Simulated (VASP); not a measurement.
# AlP (F-43m) in VASP: a series of runs

The runs below take AlP through single point, with LDA, r2SCAN.

Everything below comes from runs of VASP 6.6.1. Logs are shortened: lines on timing, memory, paths and dates and some standing lists are left out, and cuts for length are marked.

## Step 1: The cell of the first run

It takes space group F-43m (No. 216, cubic). The conventional cell has a = 5.479 Å, b = 5.479 Å, c = 5.479 Å, α = 90.00°, β = 90.00°, γ = 90.00°. Within 3.1 Å of Al (site symmetry -43m) lie 4 P at 2.37 Å. P (site symmetry -43m) has 4 Al at 2.37 Å within 3.1 Å.

## Step 2: Single point, LDA

Input file INCAR:

```
  ALGO = Normal
  EDIFF = 1E-6
  ENCUT = 500
  GGA_COMPAT = F
  ISIF = 2
  ISMEAR = 0
  LASPH = T
  LCHARG = T
  LELF = T
  LREAL = F
  LVHAR = T
  LWAVE = F
  NBANDS = 11
  NELM = 120
  PREC = Accurate
  SIGMA = 0.01
```

Input file KPOINTS:

```
k-points
0
Gamma
  4 4 4
```

Input file POSCAR:

```
AlP
1.0
    0.0000000000      2.7392572093      2.7392572093
    2.7392572093      0.0000000000      2.7392572093
    2.7392572093      2.7392572093      0.0000000000
Al P
1 1
Direct
    0.0000000000      0.0000000000      0.0000000000
    0.2500000000      0.2500000000      0.2500000000
```

Potentials or basis: VASP PAW LDA potentials, release 64 (Al, P).

Launch:

```bash
cat potpaw_LDA.64/Al/POTCAR potpaw_LDA.64/P/POTCAR > POTCAR
mpirun -np 1 vasp_std > vasp.out
```

OUTCAR:

```text
EDIFF = 1E-6
   ENCUT = 500
   ISIF = 2
   ISMEAR = 0
   LASPH = T
   LREAL = F
   NELM = 120
   PREC = Accurate

 ion  position               nearest neighbor table
   1  0.000  0.000  0.000-   2 2.37   2 2.37   2 2.37   2 2.37
   2  0.250  0.250  0.250-   1 2.37   1 2.37   1 2.37   1 2.37

  LATTYP: Found a face centered cubic cell.
 ALAT       =     5.4785144186

  Lattice vectors:

 A1 = (   0.0000000000,   2.7392572093,   2.7392572093)
 A2 = (   2.7392572093,   0.0000000000,   2.7392572093)
 A3 = (   2.7392572093,   2.7392572093,   0.0000000000)

Analysis of symmetry for initial positions (statically):
=====================================================================
 Subroutine PRICEL returns:
 Original cell was already a primitive cell.

 Routine SETGRP: Setting up the symmetry group for a
 face centered cubic supercell.

 Subroutine GETGRP returns: Found 24 space group operations
 (whereof 24 operations were pure point group operations)
 out of a pool of 48 trial point group operations.

The static configuration has the point symmetry T_d .

Analysis of symmetry for dynamics (positions and initial velocities):
=====================================================================
 Subroutine PRICEL returns:
 Original cell was already a primitive cell.

 Routine SETGRP: Setting up the symmetry group for a
 face centered cubic supercell.

 Subroutine GETGRP returns: Found 24 space group operations
 (whereof 24 operations were pure point group operations)
 out of a pool of 48 trial point group operations.

The dynamic configuration has the point symmetry T_d .

 Subroutine INISYM returns: Found 24 space group operations
 (whereof 24 operations are pure point group operations),
 and found     1 'primitive' translations

----------------------------------------------------------------------------------------

                                     Primitive cell

  volume of cell :      41.1082

  direct lattice vectors                    reciprocal lattice vectors
     0.000000000  2.739257209  2.739257209    -0.182531234  0.182531234  0.182531234
     2.739257209  0.000000000  2.739257209     0.182531234 -0.182531234  0.182531234
     2.739257209  2.739257209  0.000000000     0.182531234  0.182531234 -0.182531234

[... 69 lines left out ...]
   NSW    =      0    number of steps for IOM
   IBRION =     -1    ionic relax: 0-MD 1-quasi-New 2-CG
   NFREE  =      0    steps in history (QN), initial steepest desc. (CG)
   ISIF   =      2    stress and relaxation
   ISYM   =      2    0-nonsym 1-usesym 2-fastsym
   POTIM  = 0.5000    time-step for ionic-motion
   TEBEG  =    0.0;   TEEND  =   0.0 temperature during run
   PSTRESS=    0.0 pullay stress
   NELECT =       8.0000    total number of electrons
   NUPDOWN=      -1.0000    fix difference up-down
   EMIN   =  10.00;   EMAX   =-10.00  energy-range for DOS
   EFERMI =   0.00;   METHOD = LEGACY
   ISMEAR =     0;   SIGMA  =   0.01  broadening in eV -4-tet -1-fermi 0-gaus
   EFERMI_NEDOS =   21; number of points for ismear=-14 and -15
   IALGO  =     38    algorithm
   IMIX   =      4    mixing-type and parameters
     AMIX     =   0.40;   BMIX     =  1.00
     AMIX_MAG =   1.60;   BMIX_MAG =  1.00
  volume/ion in A,a.u.               =      20.55       138.71
  Fermi-wavevector in a.u.,A,eV,Ry     =   0.948700  1.792782 12.245662  0.900031
  Thomas-Fermi vector in A             =   2.076913
   LORBIT       =      0    0 simple, 1 ext, 2 COOP (PROOUT), +10 PAW based schemes
   GGA     = CA    functional components
   LHFCALC =     F    Hartree Fock is set to
   AEXX    =    0.0000 exact exchange contribution
   IVDW    =     0    specifies the selected vdW correction
   LEPSILON=     F    determine dielectric tensor
   LRPA    =     F    only Hartree local field effects (RPA)
 non-spin polarized calculation
 Gauss-broadening in eV      SIGMA  =   0.01
  energy-cutoff  :      500.00
  volume of cell :       41.11
 maximum number of plane-waves:      1056
   NGX = 15   NGY = 15   NGZ = 15

 number of electron       8.0000001 magnetization

 Free energy of the ion-electron system (eV)
  ---------------------------------------------------
  ext. energy  EPLUGINS =         0.00000000
  ---------------------------------------------------
  free energy    TOTEN  =       -11.30417604 eV

  energy without entropy =      -11.30417604  energy(sigma->0) =      -11.30417604

 E-fermi :   4.4489     XC(G=0):  -9.4007

 val. band max:        4.3979678797   @ k =   0.0000   0.0000   0.0000
 cond. band min:       5.8234733380   @ k =   0.5000   0.5000   0.0000
 fundamental gap:      1.4255054583
 Fermi energy:         4.4489050733

 k-point     1 :       0.0000    0.0000    0.0000
  band No.  band energies     occupation
      1      -7.0572      2.00000
      2       4.3980      2.00000
      3       4.3980      2.00000
      4       4.3980      2.00000
      5       7.4162      0.00000
      6       8.8268      0.00000
      7       8.8268      0.00000
      8       8.8268      0.00000
      9      13.1746      0.00000
     10      13.1746      0.00000
     11      14.2709      0.00000
[... 85 lines left out ...]
 k-point     8 :      -0.2500    0.5000    0.2500
  band No.  band energies     occupation
      1      -4.6612      2.00000
      2      -0.5560      2.00000
      3       1.2055      2.00000
      4       1.5573      2.00000
      5       8.5940      0.00000
      6      10.1773      0.00000
      7      10.3847      0.00000
      8      10.5883      0.00000
      9      15.3952      0.00000
     10      16.2345      0.00000
     11      17.4435      0.00000

------------------------ aborting loop because EDIFF is reached ----------------------------------------

  FORCE on cell =-STRESS in cart. coord.  units (eV):
  Direction    XX          YY          ZZ          XY          YZ          ZX
  --------------------------------------------------------------------------------------
  -------------------------------------------------------------------------------------
  Total       -0.4291992     -0.4291992     -0.4291992     -0.0000000      0.0000000      0.0000000
  in kB      -16.7278871    -16.7278871    -16.7278871     -0.0000000      0.0000000      0.0000000
  external PRESSURE =     -16.7278871 kB  Pullay stress =       0.0000000 kB

 VOLUME and BASIS-vectors are now :
 -----------------------------------------------------------------------------
  energy-cutoff  :      500.00
  volume of cell :       41.11
      direct lattice vectors                 reciprocal lattice vectors
     0.000000000  2.739257209  2.739257209    -0.182531234  0.182531234  0.182531234
     2.739257209  0.000000000  2.739257209     0.182531234 -0.182531234  0.182531234
     2.739257209  2.739257209  0.000000000     0.182531234  0.182531234 -0.182531234

 POSITION                                       TOTAL-FORCE (eV/Angst)
 -----------------------------------------------------------------------------------
      0.00000      0.00000      0.00000         0.000000      0.000000     -0.000000
      1.36963      1.36963      1.36963        -0.000000     -0.000000      0.000000
 -----------------------------------------------------------------------------------
    total drift:                               -0.000000     -0.000000      0.000000

  FREE ENERGIE OF THE ION-ELECTRON SYSTEM (eV)
  ---------------------------------------------------
  free  energy   TOTEN  =       -11.3041760360 eV

  energy  without entropy=      -11.3041760360  energy(sigma->0) =      -11.30417604
```

OSZICAR:

```text
N       E                     dE             d eps       ncg     rms          rms(c)
DAV:   1     0.952076169885E+01    0.95208E+01   -0.29665E+03   176   0.532E+02
DAV:   2    -0.109634250017E+02   -0.20484E+02   -0.20024E+02   224   0.953E+01
DAV:   3    -0.117571769626E+02   -0.79375E+00   -0.79256E+00   228   0.172E+01
DAV:   4    -0.117636258293E+02   -0.64489E-02   -0.64485E-02   209   0.192E+00
DAV:   5    -0.117637263827E+02   -0.10055E-03   -0.10055E-03   233   0.227E-01    0.462E+00
DAV:   6    -0.113783248377E+02    0.38540E+00   -0.73336E-01   197   0.315E+00    0.289E+00
DAV:   7    -0.113096689636E+02    0.68656E-01   -0.24041E-01   209   0.194E+00    0.145E+00
DAV:   8    -0.113043139154E+02    0.53550E-02   -0.18966E-02   197   0.630E-01    0.193E-01
DAV:   9    -0.113041542878E+02    0.15963E-03   -0.12707E-03   209   0.181E-01    0.673E-02
DAV:  10    -0.113041731746E+02   -0.18887E-04   -0.45434E-05   213   0.354E-02    0.192E-02
DAV:  11    -0.113041762509E+02   -0.30763E-05   -0.49694E-06   209   0.125E-02    0.124E-02
DAV:  12    -0.113041760360E+02    0.21492E-06   -0.97735E-07   130   0.429E-03
   1 F= -.11304176E+02 E0= -.11304176E+02  d E =-.142584E-14
```

Run time: 3.5 s. Hardware: 1 thread of Intel Xeon Platinum 8259CL at 2.50GHz (Skylake/Cascade Lake), shared host; peak memory 0.13 GiB.

What came out:

| Quantity | Value |
| --- | --- |
| Free energy | -11.3042 eV |
| Pressure | -1.7 GPa |
| Band gap on the k mesh | 1.43 eV (least direct gap 3.02 eV) |

Caveat: the k points lie up to 0.50 Å⁻¹ apart.

## Step 3: Single point, LDA

Input file INCAR:

```
SYSTEM = AlP
PREC = Accurate
ENCUT = 500
EDIFF = 1E-6
ISMEAR = 0
SIGMA = 0.01
LREAL = .False.
LASPH = .True.
NELM = 120
ALGO = Normal
ISIF = 2
LWAVE = .False.
LCHARG = .False.
NBANDS = 11
GGA_COMPAT = .False.
```

Input file KPOINTS:

```
Automatic mesh
0
Gamma
  4 4 4
  0 0 0
```

POSCAR is that of step 2.

Potentials or basis: VASP PAW LDA potentials, release 64 (Al, P).

Launch:

```bash
cat potpaw_LDA.64/Al/POTCAR potpaw_LDA.64/P/POTCAR > POTCAR
mpirun -np 1 vasp_std > vasp.out
```

OUTCAR:

```text
SYSTEM = AlP
   PREC = Accurate
   ENCUT = 500
   EDIFF = 1E-6
   ISMEAR = 0
   LREAL = .False.
   LASPH = .True.
   NELM = 120
   ISIF = 2

 ion  position               nearest neighbor table
   1  0.000  0.000  0.000-   2 2.37   2 2.37   2 2.37   2 2.37
   2  0.250  0.250  0.250-   1 2.37   1 2.37   1 2.37   1 2.37

  LATTYP: Found a face centered cubic cell.
 ALAT       =     5.4785144186

  Lattice vectors:

 A1 = (   0.0000000000,   2.7392572093,   2.7392572093)
 A2 = (   2.7392572093,   0.0000000000,   2.7392572093)
 A3 = (   2.7392572093,   2.7392572093,   0.0000000000)

Analysis of symmetry for initial positions (statically):
=====================================================================
 Subroutine PRICEL returns:
 Original cell was already a primitive cell.

 Routine SETGRP: Setting up the symmetry group for a
 face centered cubic supercell.

 Subroutine GETGRP returns: Found 24 space group operations
 (whereof 24 operations were pure point group operations)
 out of a pool of 48 trial point group operations.

The static configuration has the point symmetry T_d .

Analysis of symmetry for dynamics (positions and initial velocities):
=====================================================================
[... 156 lines left out ...]
      7       8.8268      0.00000
      8       8.8268      0.00000
      9      13.1746      0.00000
     10      13.1746      0.00000
     11      14.2709      0.00000
[... 85 lines left out ...]
 k-point     8 :      -0.2500    0.5000    0.2500
  band No.  band energies     occupation
      1      -4.6612      2.00000
      2      -0.5560      2.00000
      3       1.2055      2.00000
      4       1.5573      2.00000
      5       8.5940      0.00000
      6      10.1773      0.00000
      7      10.3847      0.00000
      8      10.5883      0.00000
      9      15.3952      0.00000
     10      16.2345      0.00000
     11      17.4435      0.00000

------------------------ aborting loop because EDIFF is reached ----------------------------------------

  FORCE on cell =-STRESS in cart. coord.  units (eV):
  Direction    XX          YY          ZZ          XY          YZ          ZX
  --------------------------------------------------------------------------------------
  -------------------------------------------------------------------------------------
  Total       -0.4291992     -0.4291992     -0.4291992     -0.0000000      0.0000000      0.0000000
  in kB      -16.7278871    -16.7278871    -16.7278871     -0.0000000      0.0000000      0.0000000
  external PRESSURE =     -16.7278871 kB  Pullay stress =       0.0000000 kB

 VOLUME and BASIS-vectors are now :
 -----------------------------------------------------------------------------
  energy-cutoff  :      500.00
  volume of cell :       41.11
      direct lattice vectors                 reciprocal lattice vectors
     0.000000000  2.739257209  2.739257209    -0.182531234  0.182531234  0.182531234
     2.739257209  0.000000000  2.739257209     0.182531234 -0.182531234  0.182531234
     2.739257209  2.739257209  0.000000000     0.182531234  0.182531234 -0.182531234

 POSITION                                       TOTAL-FORCE (eV/Angst)
 -----------------------------------------------------------------------------------
      0.00000      0.00000      0.00000         0.000000      0.000000     -0.000000
      1.36963      1.36963      1.36963        -0.000000     -0.000000      0.000000
 -----------------------------------------------------------------------------------
    total drift:                               -0.000000     -0.000000      0.000000

  FREE ENERGIE OF THE ION-ELECTRON SYSTEM (eV)
  ---------------------------------------------------
  free  energy   TOTEN  =       -11.3041760360 eV

  energy  without entropy=      -11.3041760360  energy(sigma->0) =      -11.30417604
```

OSZICAR:

```text
N       E                     dE             d eps       ncg     rms          rms(c)
DAV:   1     0.952076169885E+01    0.95208E+01   -0.29665E+03   176   0.532E+02
DAV:   2    -0.109634250017E+02   -0.20484E+02   -0.20024E+02   224   0.953E+01
DAV:   3    -0.117571769626E+02   -0.79375E+00   -0.79256E+00   228   0.172E+01
DAV:   4    -0.117636258293E+02   -0.64489E-02   -0.64485E-02   209   0.192E+00
DAV:   5    -0.117637263827E+02   -0.10055E-03   -0.10055E-03   233   0.227E-01    0.462E+00
DAV:   6    -0.113783248377E+02    0.38540E+00   -0.73336E-01   197   0.315E+00    0.289E+00
DAV:   7    -0.113096689636E+02    0.68656E-01   -0.24041E-01   209   0.194E+00    0.145E+00
DAV:   8    -0.113043139154E+02    0.53550E-02   -0.18966E-02   197   0.630E-01    0.193E-01
DAV:   9    -0.113041542878E+02    0.15963E-03   -0.12707E-03   209   0.181E-01    0.673E-02
DAV:  10    -0.113041731746E+02   -0.18887E-04   -0.45434E-05   213   0.354E-02    0.192E-02
DAV:  11    -0.113041762509E+02   -0.30763E-05   -0.49694E-06   209   0.125E-02    0.124E-02
DAV:  12    -0.113041760360E+02    0.21492E-06   -0.97735E-07   130   0.429E-03
   1 F= -.11304176E+02 E0= -.11304176E+02  d E =-.142584E-14
```

stdout:

```text
POSCAR found type information on POSCAR AlP
 POSCAR found :  2 types and       2 ions
 scaLAPACK will be used
 LDA part: xc-table for (Slater(with rela. corr.)+CA(PZ))
 , standard interpolation
 POSCAR, INCAR and KPOINTS ok, starting setup
 FFT: planning ... GRIDC
 FFT: planning ... GRID_SOFT
 FFT: planning ... GRID
 WAVECAR not read
 entering main loop
```

Wall time 2.9 s (1 thread of Intel Xeon Platinum 8259CL at 2.50GHz (Skylake/Cascade Lake), shared host); peak memory 0.13 GiB.

What came out:

```yaml
Free_energy: -11.3042 eV
Pressure: -1.7 GPa
Band_gap_on_the_k_mesh: 1.43 eV (least direct gap 3.02 eV)
```

Levels at points of the mesh, in eV from the valence-band top:
```csv
k point,band 1,band 2,band 3,band 4,band 5,band 6,band 7,band 8,band 9
"(0.00, 0.00, 0.00)",-11.46,0.00,0.00,0.00,3.02,4.43,4.43,4.43,8.78
"(0.50, 0.00, 0.00)",-9.77,-5.56,-0.77,-0.77,2.60,4.70,4.70,8.01,11.45
"(0.50, 0.50, 0.00)",-9.11,-5.34,-2.11,-2.11,1.43,2.30,10.78,10.78,11.71
```

Caveat: the k points lie up to 0.50 Å⁻¹ apart.

## Step 4: Single point, r2SCAN

POSCAR is that of step 3.

Input file INCAR.step1:

```
PREC = Accurate
ENCUT = 550
ISMEAR = 0
SIGMA = 0.01
LREAL = False
LASPH = True
NELM = 120
NBANDS = 11
GGA = PE
ALGO = Normal
EDIFF = 1E-5
LWAVE = True
LCHARG = False
GGA_COMPAT = False
```

Input file INCAR.step2:

```
PREC = Accurate
ENCUT = 550
EDIFF = 1E-6
ISMEAR = 0
SIGMA = 0.01
LREAL = False
LASPH = True
NELM = 120
ALGO = Normal
ISIF = 2
LWAVE = False
LCHARG = False
METAGGA = R2SCAN
LMIXTAU = True
NBANDS = 11
ISTART = 1
GGA_COMPAT = False
```

Input file KPOINTS:

```
regular mesh
0
Gamma
  3 3 3
```

Potentials or basis: VASP PAW PBE potentials, release 64 (Al, P).

Launch:

```bash
cat potpaw_PBE.64/Al/POTCAR potpaw_PBE.64/P/POTCAR > POTCAR
cp INCAR.step1 INCAR
mpirun -np 1 vasp_std > vasp.out
cp INCAR.step2 INCAR
mpirun -np 1 vasp_std > vasp.out
```

Wall time 16 s (1 thread of Intel Xeon Platinum 8259CL at 2.50GHz (Skylake/Cascade Lake), shared host); peak memory 0.16 GiB.

The run converged. Its results:

- Free energy: -16.8593 eV
- Pressure: 1.0 GPa
- Band gap on the k mesh: 2.53 eV (least direct gap 3.90 eV)

Levels at points of the mesh, in eV from the valence-band top:
```
           k point  band 1  band 2  band 3  band 4  band 5  band 6  band 7  band 8
(0.00, 0.00, 0.00)  -11.93    0.00    0.00    0.00    3.90    4.92    4.92    4.92
```

Caveat: the k points lie up to 0.66 Å⁻¹ apart; the PAW data sets were made with another functional, which shifts forces and pressure a little; an odd mesh through Γ misses points on the zone boundary, where band edges can lie.

## Step 5: Single point, r2SCAN

POSCAR is that of step 4.

Input file INCAR.step1:

```
PREC = Accurate
ENCUT = 550
ISMEAR = 0
SIGMA = 0.01
LREAL = F
LASPH = T
NELM = 120
NBANDS = 11
GGA = PE
ALGO = Normal
EDIFF = 1E-5
LWAVE = T
LCHARG = F
GGA_COMPAT = F
```

Input file INCAR.step2:

```
PREC = Accurate
ENCUT = 550
EDIFF = 1E-6
ISMEAR = 0
SIGMA = 0.01
LREAL = F
LASPH = T
NELM = 120
ALGO = Normal
ISIF = 2
LWAVE = F
LCHARG = T
METAGGA = R2SCAN
LMIXTAU = T
LELF = T
LVHAR = T
NBANDS = 11
ISTART = 1
GGA_COMPAT = F
```

Input file KPOINTS:

```
regular mesh
0
Gamma
  6 6 6
```

Launch:

```bash
cat potpaw_PBE.64/Al/POTCAR potpaw_PBE.64/P/POTCAR > POTCAR
cp INCAR.step1 INCAR
mpirun -np 1 vasp_std > vasp.out
cp INCAR.step2 INCAR
mpirun -np 1 vasp_std > vasp.out
```

Run time: 37 s. Hardware: 1 thread of Intel Xeon Platinum 8259CL at 2.50GHz (Skylake/Cascade Lake), shared host; peak memory 0.17 GiB.

It converged, with:

```
Free energy            : -17.2032 eV
Pressure               : -0.3 GPa
Band gap on the k mesh : 1.93 eV (least direct gap 3.91 eV)
```

Levels at points of the mesh, in eV from the valence-band top:
```csv
k point,band 2,band 3,band 4,band 5,band 6,band 7
"(0.00, 0.00, 0.00)",0.00,0.00,0.00,3.91,4.96,4.96
"(0.50, 0.00, 0.00)",-5.63,-0.79,-0.79,3.29,5.22,5.22
"(0.50, 0.50, 0.00)",-5.40,-2.16,-2.16,1.93,2.85,11.90
```

Caveat: the PAW data sets were made with another functional, which shifts forces and pressure a little.

## Step 6: Overview

```csv
level,potentials or basis,k mesh,cutoff (eV),gap on the mesh (eV),pressure (GPa)
LDA,"VASP PAW LDA potentials, release 64 (Al, P)",4 × 4 × 4,500,1.43,-1.7
r2SCAN,"VASP PAW PBE potentials, release 64 (Al, P)",3 × 3 × 3,550,2.53,1.0
r2SCAN,"VASP PAW PBE potentials, release 64 (Al, P)",6 × 6 × 6,550,1.93,-0.3
```

Alike in all rows: task single point; no spin polarisation; cell as given; smearing gaussian 0.01 eV.

Caveats: some runs use coarse meshes; the PAW data sets were made with another functional, which shifts forces and pressure a little (at least some runs); an odd mesh through Γ misses points on the zone boundary, where band edges can lie (at least some runs).

Absolute energies hang on the potentials; compare differences alone.
